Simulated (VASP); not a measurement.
# GaN: single point with PBE

Crystal: GaN.

```
CELL_PARAMETERS angstrom
1.60921 -2.78724 0.00000
0.00000 0.00000 -5.24303
9.65529 5.57448 -2.62152
ATOMIC_POSITIONS crystal
Ga 0.50000 0.58420 0.83333
Ga 0.00000 0.95920 0.08333
Ga 0.50000 0.83420 0.33333
Ga 0.00000 0.70920 0.58333
Ga 0.00000 0.04253 0.91667
Ga 0.50000 0.41753 0.16667
Ga 0.00000 0.29253 0.41667
Ga 0.50000 0.16753 0.66667
N 0.50000 0.20747 0.83333
N 0.00000 0.58247 0.08333
N 0.50000 0.45747 0.33333
N 0.00000 0.33247 0.58333
N 0.00000 0.66580 0.91667
N 0.50000 0.04080 0.16667
N 0.00000 0.91580 0.41667
N 0.50000 0.79080 0.66667
```

```yaml
Program: VASP 6.6.1
Task: single point
Functional: PBE
Potentials_or_basis: VASP PAW PBE potentials, release 64 (Ga_d, N)
Cutoff: 520 eV
k_mesh: 8 × 5 × 3
Occupations: gaussian, width 0.05 eV
Spin: no spin polarisation
Dipole_correction: no
Further_INCAR_settings: LREAL = Auto; ALGO = Normal; EDIFF = 1e-07; NBANDS = 86; ISYM = 0
```

| Item | Value |
| --- | --- |
| Pressure | 9.3 GPa |
| Largest force | 12.797 eV/Å |
| Band gap on the k mesh | 0.47 eV, indirect (least direct gap 0.83 eV) |

Forces on the atoms (eV/Å):
```
Ga    0.445   0.257   0.979
Ga   11.018   6.361  -1.361
Ga   -0.275  -0.159  -0.344
Ga   -0.127  -0.073   0.166
Ga  -11.020  -6.362  -1.361
Ga   -0.445  -0.257   0.980
Ga    0.125   0.072   0.166
Ga    0.276   0.159  -0.343
N    -1.318  -0.761   0.019
N    -1.232  -0.712   0.625
N    -0.312  -0.180  -0.082
N    -0.291  -0.168  -0.002
N     1.233   0.712   0.625
N     1.318   0.761   0.018
N     0.291   0.168  -0.003
N     0.312   0.180  -0.082
```

Stress tensor (GPa, compression positive):
```
15.24  6.85  0.00
 6.85  7.34  0.00
 0.00  0.00  5.39
```

Levels at points of the mesh, in eV from the valence-band top:
| k point | band 68 | band 69 | band 70 | band 71 | band 72 | band 73 | band 74 | band 75 | band 76 | band 77 |
| --- | --- | --- | --- | --- | --- | --- | --- | --- | --- | --- |
| (0.00, 0.00, 0.00) | -1.34 | -1.33 | -1.05 | -1.03 | -0.72 | 0.72 | 1.82 | 3.09 | 3.21 | 3.88 |
| (0.50, 0.00, 0.00) | -2.95 | -2.59 | -2.54 | -2.46 | -0.98 | 0.98 | 3.63 | 4.52 | 4.64 | 4.69 |

Run time: 31 min on 1 thread of Intel(R) Xeon(R) Platinum 8375C CPU @ 2.90GHz (Ice Lake), on a shared host, peak memory 0.67 GiB.

Caveat: forces of over 1 eV/Å act on the atoms, so gaps and moduli don't describe the material at rest. A k mesh can miss the band edges.
